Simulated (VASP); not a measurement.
# Ag (C2/c) in VASP: further runs

The runs below take Ag through single point, with BLYP.

All numbers are computed with VASP 6.6.1; they aren't measurements. Logs are shortened: lines on timing, memory, paths and dates and some standing lists are left out, and cuts for length are marked.

**1. The cell of the first run**

Symmetry: C2/c, No. 15, monoclinic system. The conventional cell has a = 2.953 Å, b = 9.524 Å, c = 2.998 Å, α = 90.00°, β = 90.69°, γ = 90.00°. Ag (site symmetry 2) has 10 Ag at 2.95 to 3.06 Å within 3.9 Å.

**2. Single point, BLYP (21.08 Å³/atom)**

INCAR

```
PREC = Accurate
ENCUT = 500
EDIFF = 1E-6
ISMEAR = -1
SIGMA = 0.1
LREAL = F
LASPH = T
NELM = 120
ALGO = Normal
ISIF = 2
LWAVE = F
LCHARG = T
GGA = B5
ALDAX = 1.0
AGGAX = 1.0
AGGAC = 1.0
ALDAC = 0.0
LELF = T
LVHAR = T
NBANDS = 18
GGA_COMPAT = F
```

KPOINTS

```
regular mesh
0
Gamma
  13 13 12
```

POSCAR

```
Ag
1.0
   -3.1514376596      3.5827026910      1.4445590369
    3.5827026910     -3.1514376596      1.4445590369
    2.0687306111      2.0687306111     -0.6546963419
Ag
2
Direct
    0.0090746127      0.9909253873      1.0000000000
    0.7409253873      0.2590746127      0.5000000000
```

Potentials or basis: VASP PAW PBE potentials, release 64 (Ag).

Run with:

```console
cat potpaw_PBE.64/Ag/POTCAR > POTCAR
mpirun -np 1 vasp_std > vasp.out
```

OUTCAR:

```text
PREC = Accurate
   ENCUT = 500
   EDIFF = 1E-6
   ISMEAR = -1
   LREAL = F
   LASPH = T
   NELM = 120
   ISIF = 2
   GGA = B5

 ion  position               nearest neighbor table
   1  0.009  0.991  0.000-   2 2.96   2 2.96   2 3.04   2 3.04   2 3.06   2 3.06
   2  0.741  0.259  0.500-   1 2.96   1 2.96   1 3.04   1 3.04   1 3.06   1 3.06

  LATTYP: Found a base centered monoclinic cell.
 ALAT       =     2.9527922885
 B/A-ratio  =     3.2252565315
 C/A-ratio  =     1.0153054109
 COS(beta)  =    -0.0121043252

  Lattice vectors:

 A1 = (  -3.1514376596,   3.5827026910,   1.4445590369)
 A2 = (   3.5827026910,  -3.1514376596,   1.4445590369)
 A3 = (   2.0687306111,   2.0687306111,  -0.6546963419)

Analysis of symmetry for initial positions (statically):
=====================================================================
 Subroutine PRICEL returns:
 Original cell was already a primitive cell.

 Routine SETGRP: Setting up the symmetry group for a
 base centered monoclinic supercell.

 Subroutine GETGRP returns: Found  4 space group operations
 (whereof  2 operations were pure point group operations)
 out of a pool of  4 trial point group operations.

The static configuration has the point symmetry C_2 .
 The point group associated with its full space group is C_2h.

Analysis of symmetry for dynamics (positions and initial velocities):
=====================================================================
 Subroutine PRICEL returns:
 Original cell was already a primitive cell.

 Routine SETGRP: Setting up the symmetry group for a
 base centered monoclinic supercell.

 Subroutine GETGRP returns: Found  4 space group operations
 (whereof  2 operations were pure point group operations)
 out of a pool of  4 trial point group operations.

The dynamic configuration has the point symmetry C_2 .
 The point group associated with its full space group is C_2h.

 Subroutine INISYM returns: Found  4 space group operations
 (whereof  2 operations are pure point group operations),
 and found     1 'primitive' translations

----------------------------------------------------------------------------------------

                                     Primitive cell

  volume of cell :      42.1500

  direct lattice vectors                    reciprocal lattice vectors
    -3.151437660  3.582702691  1.444559037    -0.021949424  0.126547629  0.330512782
     3.582702691 -3.151437660  1.444559037     0.126547629 -0.021949424  0.330512782
     2.068730611  2.068730611 -0.654696342     0.230791396  0.230791396 -0.068901482

  length of vectors
     4.985385512  4.985385512  2.997985988     0.354591002  0.354591002  0.333581701

  position of ions in fractional coordinates (direct lattice)
     0.009074613  0.990925387  0.000000000
     0.740925387  0.259074613  0.500000000

  ion indices of the primitive-cell ions
   primitive index   ion index
                 1           1
                 2           2

----------------------------------------------------------------------------------------

 KPOINTS: regular mesh

Automatic generation of k-mesh.
 Grid dimensions read from file:
 generate k-points for:   13   13   12

 Generating k-lattice:

  Cartesian coordinates                     Fractional coordinates (reciprocal lattice)
    -0.001688417  0.009734433  0.025424060     0.076923077 -0.000000000  0.000000000
     0.009734433 -0.001688417  0.025424060    -0.000000000  0.076923077  0.000000000
     0.019232616  0.019232616 -0.005741790     0.000000000  0.000000000  0.083333333

  Length of vectors
     0.027276231  0.027276231  0.027798475

  Shift w.r.t. Gamma in fractional coordinates (k-lattice)
     0.000000000  0.000000000  0.000000000

 Subroutine IBZKPT returns following result:
 ===========================================

 Found    553 irreducible k-points:

 Following reciprocal coordinates:
            Coordinates               Weight
  0.000000  0.000000  0.000000      1.000000
  0.076923 -0.000000 -0.000000      4.000000
  0.153846 -0.000000  0.000000      4.000000
  0.230769 -0.000000 -0.000000      4.000000
  0.307692 -0.000000  0.000000      4.000000
  0.384615 -0.000000 -0.000000      4.000000
[... 16 lines left out ...]
  0.384615  0.153846 -0.000000      4.000000
  0.461538  0.153846  0.000000      4.000000
 [... further k-points ...]
   k-points           NKPTS =    553   k-points in BZ     NKDIM =    553   number of bands    NBANDS=     18
   number of dos      NEDOS =    301   number of ions     NIONS =      2
   total plane-waves  NPLWV =  31104
   dimension x,y,z NGX =    36 NGY =   36 NGZ =   24
   dimension x,y,z NGXF=    72 NGYF=   72 NGZF=   48
   ions per type =               2
   NGX,Y,Z   is equivalent  to a cutoff of  12.00, 12.00, 13.31 a.u.
   NGXF,Y,Z  is equivalent  to a cutoff of  24.01, 24.01, 26.62 a.u.
 SYSTEM =  unknown system
   PREC   = accura    normal or accurate (medium, high low for compatibility)
   ISTART =      0    job   : 0-new  1-cont  2-samecut
   ICHARG =      2    charge: 1-file 2-atom 10-const
   ISPIN  =      1    spin polarized calculation?
   LNONCOLLINEAR =      F non collinear calculations
   LSORBIT =      F    spin-orbit coupling
   LASPH  =      T    aspherical Exc in radial PAW
   ENCUT  =  500.0 eV  36.75 Ry    6.06 a.u.   9.09  9.09  5.47*2*pi/ulx,y,z
   NELM   =    120;   NELMIN=  2; NELMDL= -5     # of ELM steps
   EDIFF  = 0.1E-05   stopping-criterion for ELM
   LREAL  =      F    real-space projection
   EDIFFG = 0.1E-04   stopping-criterion for IOM
   NSW    =      0    number of steps for IOM
   IBRION =     -1    ionic relax: 0-MD 1-quasi-New 2-CG
   NFREE  =      0    steps in history (QN), initial steepest desc. (CG)
   ISIF   =      2    stress and relaxation
   ISYM   =      2    0-nonsym 1-usesym 2-fastsym
   POTIM  = 0.5000    time-step for ionic-motion
   TEBEG  =    0.0;   TEEND  =   0.0 temperature during run
   PSTRESS=    0.0 pullay stress
   NELECT =      22.0000    total number of electrons
   NUPDOWN=      -1.0000    fix difference up-down
   EMIN   =  10.00;   EMAX   =-10.00  energy-range for DOS
   EFERMI =   0.00;   METHOD = LEGACY
   ISMEAR =    -1;   SIGMA  =   0.10  broadening in eV -4-tet -1-fermi 0-gaus
   EFERMI_NEDOS =   21; number of points for ismear=-14 and -15
   IALGO  =     38    algorithm
   IMIX   =      4    mixing-type and parameters
     AMIX     =   0.40;   BMIX     =  1.00
     AMIX_MAG =   1.60;   BMIX_MAG =  1.00
  volume/ion in A,a.u.               =      21.08       142.22
  Fermi-wavevector in a.u.,A,eV,Ry     =   1.318104  2.490856 23.638748  1.737399
  Thomas-Fermi vector in A             =   2.448098
   LORBIT       =      0    0 simple, 1 ext, 2 COOP (PROOUT), +10 PAW based schemes
   GGA     = B5    functional components
   LHFCALC =     F    Hartree Fock is set to
   AEXX    =    0.0000 exact exchange contribution
   IVDW    =     0    specifies the selected vdW correction
   LEPSILON=     F    determine dielectric tensor
   LRPA    =     F    only Hartree local field effects (RPA)
 non-spin polarized calculation
  energy-cutoff  :      500.00
  volume of cell :       42.15
 maximum number of plane-waves:      1090
   NGX = 19   NGY = 19   NGZ = 11

 number of electron      22.0000002 magnetization

 Free energy of the ion-electron system (eV)
  ---------------------------------------------------
  ext. energy  EPLUGINS =         0.00000000
  ---------------------------------------------------
  free energy    TOTEN  =        -4.07284175 eV

  energy without entropy =       -4.05381030  energy(sigma->0) =       -4.06332602

 E-fermi :   6.3623     XC(G=0): -10.4019

 val. band max:        6.3599180806   @ k =  -0.1538  -0.3077   0.2500
 cond. band min:       6.3633617350   @ k =   0.3077   0.3077   0.1667
 fundamental gap:      0.0034436544
 Fermi energy:         6.3622650606

 k-point     1 :       0.0000    0.0000    0.0000
  band No.  band energies     occupation
      1      -0.0322      2.00000
      2       0.8335      2.00000
      3       1.1496      2.00000
      4       1.4221      2.00000
      5       1.9752      2.00000
      6       2.2914      2.00000
[... 10 lines left out ...]
     17      22.4618      0.00000
     18      22.5379      0.00000

 k-point     2 :       0.0769   -0.0000   -0.0000
  band No.  band energies     occupation
      1       0.0851      2.00000
      2       0.8595      2.00000
      3       1.2287      2.00000
      4       1.4906      2.00000
      5       1.9918      2.00000
      6       2.2900      2.00000
[... 10 lines left out ...]
     17      22.4957      0.00000
     18      22.7184      0.00000

 k-point     3 :       0.1538   -0.0000    0.0000
  band No.  band energies     occupation
      1       0.4002      2.00000
      2       0.9313      2.00000
      3       1.4464      2.00000
      4       1.7053      2.00000
      5       2.0372      2.00000
      6       2.2893      2.00000
[... 10 lines left out ...]
     17      22.4271      0.00000
     18      23.0441      0.00000

 k-point     4 :       0.2308   -0.0000   -0.0000
  band No.  band energies     occupation
      1       0.7710      2.00000
      2       1.0328      2.00000
      3       1.7485      2.00000
      4       1.9674      2.00000
      5       2.0980      2.00000
      6       2.1563      2.00000
[... 375 lines left out ...]
      4       1.9955      2.00000
      5       2.1301      2.00000
      6       2.3030      2.00000
[... 10 lines left out ...]
     17      21.7008      0.00000
     18      22.2425      0.00000

 k-point    23 :       0.3846    0.1538   -0.0000
  band No.  band energies     occupation
      1       0.9701      2.00000
      2       1.2654      2.00000
      3       1.6694      2.00000
      4       1.9747      2.00000
      5       2.1634      2.00000
      6       2.3773      2.00000
[... 10 lines left out ...]
     17      22.0929      0.00000
     18      22.4814      0.00000

 k-point    24 :       0.4615    0.1538    0.0000
  band No.  band energies     occupation
      1       1.0282      2.00000
      2       1.2388      2.00000
      3       1.6302      2.00000
      4       1.9809      2.00000
      5       2.2261      2.00000
      6       2.3967      2.00000
[... 10 lines left out ...]
     17      21.5985      0.00000
     18      22.3334      0.00000

 [... further k-points ...]

------------------------ aborting loop because EDIFF is reached ----------------------------------------

  FORCE on cell =-STRESS in cart. coord.  units (eV):
  Direction    XX          YY          ZZ          XY          YZ          ZX
  --------------------------------------------------------------------------------------
  -------------------------------------------------------------------------------------
  Total       -0.5537187     -0.5537187     -0.5043109      0.0276477      0.0091203      0.0091203
  in kB      -21.0475683    -21.0475683    -19.1695125      1.0509246      0.3466745      0.3466740
  external PRESSURE =     -20.4215497 kB  Pullay stress =       0.0000000 kB

 VOLUME and BASIS-vectors are now :
 -----------------------------------------------------------------------------
  energy-cutoff  :      500.00
  volume of cell :       42.15
      direct lattice vectors                 reciprocal lattice vectors
    -3.151437660  3.582702691  1.444559037    -0.021949424  0.126547629  0.330512782
     3.582702691 -3.151437660  1.444559037     0.126547629 -0.021949424  0.330512782
     2.068730611  2.068730611 -0.654696342     0.230791396  0.230791396 -0.068901482

 POSITION                                       TOTAL-FORCE (eV/Angst)
 -----------------------------------------------------------------------------------
      3.52159     -3.09033      1.44456        -0.018788      0.018788      0.000000
     -0.37243      2.87242      1.11721         0.018788     -0.018788     -0.000000
 -----------------------------------------------------------------------------------
    total drift:                                0.000000     -0.000000     -0.000000

  FREE ENERGIE OF THE ION-ELECTRON SYSTEM (eV)
  ---------------------------------------------------
  free  energy   TOTEN  =        -4.0728417469 eV

  energy  without entropy=       -4.0538103014  energy(sigma->0) =       -4.06332602
```

Run time: 4.3 min. Hardware: 1 thread of Oxide Virtual Turin-like, shared host; peak memory 0.39 GiB.

Results:

```
Free energy            : -4.0728 eV
Pressure               : -2.0 GPa
Largest force          : 0.027 eV/Å
Band gap on the k mesh : zero (bands 11 and 12 overlap by 6.31 eV)
```

Forces on the atoms (eV/Å):
```
Ag  -0.019  0.019  0.000
Ag   0.019 -0.019  0.000
```

Caveat: the PAW data sets were made with another functional, which shifts forces and pressure a little.

**3. Single point, BLYP (21.89 Å³/atom)**

This run uses another cell than the first one, of 21.89 Å³/atom.

INCAR

```
PREC = Accurate
ENCUT = 500
EDIFF = 1E-6
ISMEAR = -1
SIGMA = 0.1
LREAL = False
LASPH = True
NELM = 120
ALGO = Normal
ISIF = 2
LWAVE = False
LCHARG = True
GGA = B5
ALDAX = 1.0
AGGAX = 1.0
AGGAC = 1.0
ALDAC = 0.0
LELF = True
LVHAR = True
NBANDS = 18
GGA_COMPAT = False
```

KPOINTS

```
Automatic mesh
0
Gamma
  13 13 12
```

POSCAR

```
Ag
1.0
   -3.1913335108      3.6280581729      1.4628465357
    3.6280581729     -3.1913335108      1.4628465357
    2.0949198547      2.0949198547     -0.6629845172
Ag
2
Direct
    0.0090746127      0.9909253873      1.0000000000
    0.7409253873      0.2590746127      0.5000000000
```

Potentials or basis: VASP PAW PBE potentials, release 64 (Ag).

Run with:

```console
cat potpaw_PBE.64/Ag/POTCAR > POTCAR
mpirun -np 1 vasp_std > vasp.out
```

Wall time 4.1 min (1 thread of Oxide Virtual Turin-like, shared host); peak memory 0.41 GiB.

The run converged. Its results:

```yaml
Free_energy: -4.0438 eV
Pressure: -3.7 GPa
Largest_force: 0.050 eV/Å
Band_gap_on_the_k_mesh: zero (bands 11 and 12 overlap by 6.26 eV)
```

Forces in eV/Å, atoms in the order of the input:
```
Ag  -0.035  0.035  0.000
Ag   0.035 -0.035  0.000
```

Stress tensor (GPa, compression positive):
```
-3.85  0.12  0.07
 0.12 -3.85  0.07
 0.07  0.07 -3.46
```

Levels at points of the mesh, in eV from the Fermi level:
```csv
k point,band 9,band 10,band 11,band 12,band 13,band 14
"(0.00, 0.00, 0.00)",-3.28,-3.14,-2.85,0.94,3.33,10.40
"(0.00, 0.00, 0.50)",-3.13,-3.13,-0.37,-0.37,6.23,6.23
```

Caveat: the cell stands under tension; the PAW data sets were made with another functional, which shifts forces and pressure a little.
